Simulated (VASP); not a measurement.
# HgPt (P4/mmm) in VASP: notebook

The runs below take HgPt through single point, with LDA.

All numbers are computed with VASP 6.6.1; they aren't measurements. Logs are shortened: lines on timing, memory, paths and dates and some standing lists are left out, and cuts for length are marked.

## Step 1: The cell of the first run

It takes space group P4/mmm (No. 123, tetragonal). The conventional cell has a = 2.971 Å, b = 2.971 Å, c = 3.838 Å, α = 90.00°, β = 90.00°, γ = 90.00°. Hg (site symmetry 4/mmm) has 8 Pt at 2.85 Å and 6 Hg at 2.97 to 3.84 Å within 3.9 Å. Pt (site symmetry 4/mmm) has 8 Hg at 2.85 Å and 6 Pt at 2.97 to 3.84 Å within 3.9 Å.

## Step 2: Single point, LDA

The input, INCAR:

```
PREC = Accurate
ENCUT = 500
EDIFF = 1E-6
ISMEAR = 1
SIGMA = 0.1
LREAL = F
LASPH = T
NELM = 120
ALGO = Normal
ISIF = 2
LWAVE = F
LCHARG = F
GGA = CA
NBANDS = 18
GGA_COMPAT = F
```

The input, KPOINTS:

```
regular mesh
0
Gamma
  12 12 9
```

The input, POSCAR:

```
HgPt
1.0
    2.9710000000      0.0000000000      0.0000000000
    0.0000000000      2.9710000000      0.0000000000
    0.0000000000      0.0000000000      3.8377500000
Hg Pt
1 1
Direct
    0.0000000000      0.0000000000      0.0000000000
    0.5000000000      0.5000000000      0.5000000000
```

Potentials or basis: VASP PAW LDA potentials, release 64 (Hg, Pt).

Started as:

```
$ cat potpaw_LDA.64/Hg/POTCAR potpaw_LDA.64/Pt/POTCAR > POTCAR
$ mpirun -np 1 vasp_std > vasp.out
```

OUTCAR:

```text
PREC = Accurate
   ENCUT = 500
   EDIFF = 1E-6
   ISMEAR = 1
   LREAL = F
   LASPH = T
   NELM = 120
   ISIF = 2
   GGA = CA

 ion  position               nearest neighbor table
   1  0.000  0.000  0.000-   2 2.85   2 2.85   2 2.85   2 2.85   2 2.85   2 2.85   2 2.85   2 2.85

   2  0.500  0.500  0.500-   1 2.85   1 2.85   1 2.85   1 2.85   1 2.85   1 2.85   1 2.85   1 2.85

  LATTYP: Found a simple tetragonal cell.
 ALAT       =     2.9710000000
 C/A-ratio  =     1.2917367890

  Lattice vectors:

 A1 = (   2.9710000000,   0.0000000000,   0.0000000000)
 A2 = (   0.0000000000,   2.9710000000,   0.0000000000)
 A3 = (   0.0000000000,   0.0000000000,   3.8377500000)

Analysis of symmetry for initial positions (statically):
=====================================================================
 Subroutine PRICEL returns:
 Original cell was already a primitive cell.

 Routine SETGRP: Setting up the symmetry group for a
 simple tetragonal supercell.

 Subroutine GETGRP returns: Found 16 space group operations
 (whereof 16 operations were pure point group operations)
 out of a pool of 16 trial point group operations.

The static configuration has the point symmetry D_4h.

Analysis of symmetry for dynamics (positions and initial velocities):
=====================================================================
 Subroutine PRICEL returns:
 Original cell was already a primitive cell.

 Routine SETGRP: Setting up the symmetry group for a
 simple tetragonal supercell.

 Subroutine GETGRP returns: Found 16 space group operations
 (whereof 16 operations were pure point group operations)
 out of a pool of 16 trial point group operations.

The dynamic configuration has the point symmetry D_4h.

 Subroutine INISYM returns: Found 16 space group operations
 (whereof 16 operations are pure point group operations),
 and found     1 'primitive' translations

----------------------------------------------------------------------------------------

                                     Primitive cell

  volume of cell :      33.8752

  direct lattice vectors                    reciprocal lattice vectors
     2.971000000  0.000000000  0.000000000     0.336587008  0.000000000  0.000000000
     0.000000000  2.971000000  0.000000000     0.000000000  0.336587008  0.000000000
     0.000000000  0.000000000  3.837750000     0.000000000  0.000000000  0.260569344

  length of vectors
     2.971000000  2.971000000  3.837750000     0.336587008  0.336587008  0.260569344

  position of ions in fractional coordinates (direct lattice)
     0.000000000  0.000000000  0.000000000
     0.500000000  0.500000000  0.500000000

  ion indices of the primitive-cell ions
   primitive index   ion index
                 1           1
                 2           2

----------------------------------------------------------------------------------------

 KPOINTS: regular mesh

Automatic generation of k-mesh.
 Grid dimensions read from file:
 generate k-points for:   12   12    9

 Generating k-lattice:

  Cartesian coordinates                     Fractional coordinates (reciprocal lattice)
     0.028048917  0.000000000  0.000000000     0.083333333  0.000000000  0.000000000
     0.000000000  0.028048917  0.000000000     0.000000000  0.083333333  0.000000000
     0.000000000  0.000000000  0.028952149     0.000000000  0.000000000  0.111111111

  Length of vectors
     0.028048917  0.028048917  0.028952149

  Shift w.r.t. Gamma in fractional coordinates (k-lattice)
     0.000000000  0.000000000  0.000000000

 Subroutine IBZKPT returns following result:
 ===========================================

 Found    140 irreducible k-points:

 Following reciprocal coordinates:
            Coordinates               Weight
  0.000000  0.000000  0.000000      1.000000
  0.083333  0.000000  0.000000      4.000000
  0.166667  0.000000  0.000000      4.000000
  0.250000  0.000000  0.000000      4.000000
  0.333333  0.000000  0.000000      4.000000
  0.416667  0.000000  0.000000      4.000000
[... 16 lines left out ...]
  0.333333  0.333333  0.000000      4.000000
  0.416667  0.333333  0.000000      8.000000
 [... further k-points ...]
   k-points           NKPTS =    140   k-points in BZ     NKDIM =    140   number of bands    NBANDS=     18
   number of dos      NEDOS =    301   number of ions     NIONS =      2
   total plane-waves  NPLWV =  16128
   dimension x,y,z NGX =    24 NGY =   24 NGZ =   28
   dimension x,y,z NGXF=    48 NGYF=   48 NGZF=   56
   ions per type =               1   1
   NGX,Y,Z   is equivalent  to a cutoff of  13.43, 13.43, 12.13 a.u.
   NGXF,Y,Z  is equivalent  to a cutoff of  26.86, 26.86, 24.26 a.u.
 SYSTEM =  unknown system
   PREC   = accura    normal or accurate (medium, high low for compatibility)
   ISTART =      0    job   : 0-new  1-cont  2-samecut
   ICHARG =      2    charge: 1-file 2-atom 10-const
   ISPIN  =      1    spin polarized calculation?
   LNONCOLLINEAR =      F non collinear calculations
   LSORBIT =      F    spin-orbit coupling
   LASPH  =      T    aspherical Exc in radial PAW
   ENCUT  =  500.0 eV  36.75 Ry    6.06 a.u.   5.42  5.42  7.00*2*pi/ulx,y,z
   NELM   =    120;   NELMIN=  2; NELMDL= -5     # of ELM steps
   EDIFF  = 0.1E-05   stopping-criterion for ELM
   LREAL  =      F    real-space projection
   EDIFFG = 0.1E-04   stopping-criterion for IOM
   NSW    =      0    number of steps for IOM
   IBRION =     -1    ionic relax: 0-MD 1-quasi-New 2-CG
   NFREE  =      0    steps in history (QN), initial steepest desc. (CG)
   ISIF   =      2    stress and relaxation
   ISYM   =      2    0-nonsym 1-usesym 2-fastsym
   POTIM  = 0.5000    time-step for ionic-motion
   TEBEG  =    0.0;   TEEND  =   0.0 temperature during run
   PSTRESS=    0.0 pullay stress
   NELECT =      22.0000    total number of electrons
   NUPDOWN=      -1.0000    fix difference up-down
   EMIN   =  10.00;   EMAX   =-10.00  energy-range for DOS
   EFERMI =   0.00;   METHOD = LEGACY
   ISMEAR =     1;   SIGMA  =   0.10  broadening in eV -4-tet -1-fermi 0-gaus
   EFERMI_NEDOS =   21; number of points for ismear=-14 and -15
   IALGO  =     38    algorithm
   IMIX   =      4    mixing-type and parameters
     AMIX     =   0.40;   BMIX     =  1.00
     AMIX_MAG =   1.60;   BMIX_MAG =  1.00
  volume/ion in A,a.u.               =      16.94       114.30
  Fermi-wavevector in a.u.,A,eV,Ry     =   1.417713  2.679090 27.346497  2.009911
  Thomas-Fermi vector in A             =   2.538915
   LORBIT       =      0    0 simple, 1 ext, 2 COOP (PROOUT), +10 PAW based schemes
   GGA     = CA    functional components
   LHFCALC =     F    Hartree Fock is set to
   AEXX    =    0.0000 exact exchange contribution
   IVDW    =     0    specifies the selected vdW correction
   LEPSILON=     F    determine dielectric tensor
   LRPA    =     F    only Hartree local field effects (RPA)
 non-spin polarized calculation
 Methfessel and Paxton  Order N= 1 SIGMA  =   0.10
  energy-cutoff  :      500.00
  volume of cell :       33.88
 maximum number of plane-waves:       894
 NGX is ok and might be reduce to    24

 number of electron      21.9999995 magnetization

 Free energy of the ion-electron system (eV)
  ---------------------------------------------------
  ext. energy  EPLUGINS =         0.00000000
  ---------------------------------------------------
  free energy    TOTEN  =        -8.53153089 eV

  energy without entropy =       -8.53142829  energy(sigma->0) =       -8.53149669

 E-fermi :   7.2781     XC(G=0): -13.0166

 val. band max:        7.2686851625   @ k =   0.4167   0.1667   0.4444
 cond. band min:       7.3326953964   @ k =   0.4167   0.2500   0.3333
 fundamental gap:      0.0640102339
 Fermi energy:         7.2780719699

 k-point     1 :       0.0000    0.0000    0.0000
  band No.  band energies     occupation
      1      -3.3602      2.00000
      2      -1.5061      2.00000
      3      -1.3073      2.00000
      4       0.2129      2.00000
      5       0.2129      2.00000
      6       0.8673      2.00000
[... 10 lines left out ...]
     17      23.1598      0.00000
     18      25.2849      0.00000

 k-point     2 :       0.0833    0.0000    0.0000
  band No.  band energies     occupation
      1      -3.2064      2.00000
      2      -1.4388      2.00000
      3      -1.2338      2.00000
      4       0.1587      2.00000
      5       0.2387      2.00000
      6       0.8180      2.00000
[... 10 lines left out ...]
     17      23.5414      0.00000
     18      24.6047      0.00000

 k-point     3 :       0.1667    0.0000    0.0000
  band No.  band energies     occupation
      1      -2.7660      2.00000
      2      -1.2784      2.00000
      3      -0.9881      2.00000
      4       0.0138      2.00000
      5       0.3108      2.00000
      6       0.6857      2.00000
[... 10 lines left out ...]
     17      22.8936      0.00000
     18      24.2164      0.00000

 k-point     4 :       0.2500    0.0000    0.0000
  band No.  band energies     occupation
      1      -2.1238      2.00000
      2      -1.0502      2.00000
      3      -0.5727      2.00000
      4      -0.1772      2.00000
      5       0.4135      2.00000
      6       0.5109      2.00000
[... 375 lines left out ...]
      4      -0.4231      2.00000
      5       0.1817      2.00000
      6       3.3020      2.00000
[... 10 lines left out ...]
     17      18.0981      0.00000
     18      19.1740      0.00000

 k-point    23 :       0.3333    0.3333    0.0000
  band No.  band energies     occupation
      1      -1.2567      2.00000
      2      -0.7805      2.00000
      3      -0.5818      2.00000
      4      -0.5592      2.00000
      5       0.5495      2.00000
      6       1.8907      2.00000
[... 10 lines left out ...]
     17      19.5795      0.00000
     18      20.0191      0.00000

 k-point    24 :       0.4167    0.3333    0.0000
  band No.  band energies     occupation
      1      -1.4065      2.00000
      2      -0.9065      2.00000
      3      -0.7300      2.00000
      4      -0.6139      2.00000
      5       0.8403      2.00000
      6       2.7904      2.00000
[... 10 lines left out ...]
     17      18.7180      0.00000
     18      18.9983      0.00000

 [... further k-points ...]

------------------------ aborting loop because EDIFF is reached ----------------------------------------

  FORCE on cell =-STRESS in cart. coord.  units (eV):
  Direction    XX          YY          ZZ          XY          YZ          ZX
  --------------------------------------------------------------------------------------
  -------------------------------------------------------------------------------------
  Total       -0.1053921     -0.1053921      0.0343126      0.0000000      0.0000000      0.0000000
  in kB       -4.9846710     -4.9846710      1.6228667      0.0000000      0.0000000      0.0000000
  external PRESSURE =      -2.7821584 kB  Pullay stress =       0.0000000 kB

 VOLUME and BASIS-vectors are now :
 -----------------------------------------------------------------------------
  energy-cutoff  :      500.00
  volume of cell :       33.88
      direct lattice vectors                 reciprocal lattice vectors
     2.971000000  0.000000000  0.000000000     0.336587008  0.000000000  0.000000000
     0.000000000  2.971000000  0.000000000     0.000000000  0.336587008  0.000000000
     0.000000000  0.000000000  3.837750000     0.000000000  0.000000000  0.260569344

 POSITION                                       TOTAL-FORCE (eV/Angst)
 -----------------------------------------------------------------------------------
      0.00000      0.00000      0.00000         0.000000      0.000000      0.000000
      1.48550      1.48550      1.91888         0.000000      0.000000      0.000000
 -----------------------------------------------------------------------------------
    total drift:                                0.000000      0.000000     -0.000000

  FREE ENERGIE OF THE ION-ELECTRON SYSTEM (eV)
  ---------------------------------------------------
  free  energy   TOTEN  =        -8.5315308898 eV

  energy  without entropy=       -8.5314282852  energy(sigma->0) =       -8.53149669
```

It took 40 s on 1 thread of Intel Xeon 8481C, shared host; peak memory 0.2 GiB.

What came out:

```
Free energy            : -8.5315 eV
Pressure               : -0.3 GPa
Band gap on the k mesh : zero (bands 11 and 12 overlap by 3.47 eV)
```

Levels at points of the mesh, in eV from the Fermi level:
```csv
k point,band 7,band 8,band 9,band 10,band 11,band 12,band 13,band 14,band 15,band 16
"(0.00, 0.00, 0.00)",-3.92,-3.00,-1.16,-1.16,-0.88,1.53,6.70,8.41,8.41,14.68
"(0.50, 0.00, 0.00)",-4.03,-3.86,-3.50,-2.39,-1.71,0.82,8.77,9.85,10.23,10.77
"(0.50, 0.50, 0.00)",-1.52,-1.52,-1.44,-0.15,-0.15,-0.02,4.06,5.31,9.33,10.15
```

Caveat: spin-orbit coupling is left out, which moves the levels of the heavy elements.

## Step 3: Single point, LDA

This run uses another cell than the first one, of 17.05 Å³/atom.

The input, INCAR:

```
SYSTEM = HgPt
PREC = Accurate
ENCUT = 500
EDIFF = 1E-6
ISMEAR = 1
SIGMA = 0.1
LREAL = .False.
LASPH = .True.
NELM = 120
ALGO = Normal
ISIF = 2
LWAVE = .False.
LCHARG = .True.
LELF = .True.
LVHAR = .True.
NBANDS = 18
GGA_COMPAT = .False.
```

The input, KPOINTS:

```
regular mesh
0
Gamma
  12 12 9
  0 0 0
```

POSCAR: that of step 2 with these lines changed.

```diff
@@ -4,3 +4,3 @@
     0.0000000000      2.9710000000      0.0000000000
-    0.0000000000      0.0000000000      3.8377500000
+    0.0000000000      0.0000000000      3.8632500000
 Hg Pt
```

Potentials or basis: VASP PAW LDA potentials, release 64 (Hg, Pt).

Started as:

```
$ cat potpaw_LDA.64/Hg/POTCAR potpaw_LDA.64/Pt/POTCAR > POTCAR
$ mpirun -np 1 vasp_std > vasp.out
```

It took 46 s on 1 thread of Intel Xeon 8481C, shared host; peak memory 0.2 GiB.

The run converged. Its results:

```
Free energy            : -8.5309 eV
Pressure               : -1.6 GPa
Band gap on the k mesh : zero (bands 11 and 12 overlap by 3.46 eV)
```

Stress tensor (GPa, compression positive):
```
-1.66  0.00  0.00
 0.00 -1.66  0.00
 0.00  0.00 -1.36
```

Levels at points of the mesh, in eV from the Fermi level:
```tsv
k point	band 7	band 8	band 9	band 10	band 11	band 12	band 13	band 14	band 15	band 16
(0.00, 0.00, 0.00)	-3.91	-3.00	-1.15	-1.15	-0.85	1.46	6.54	8.47	8.47	14.68
(0.50, 0.00, 0.00)	-4.00	-3.81	-3.46	-2.34	-1.68	0.85	8.65	9.71	10.12	10.67
(0.50, 0.50, 0.00)	-1.53	-1.53	-1.42	-0.09	-0.09	0.01	4.04	5.33	9.26	10.10
```

Caveat: spin-orbit coupling is left out, which moves the levels of the heavy elements.

The gap in the log of VASP goes by the Fermi energy; the results here count the filled bands.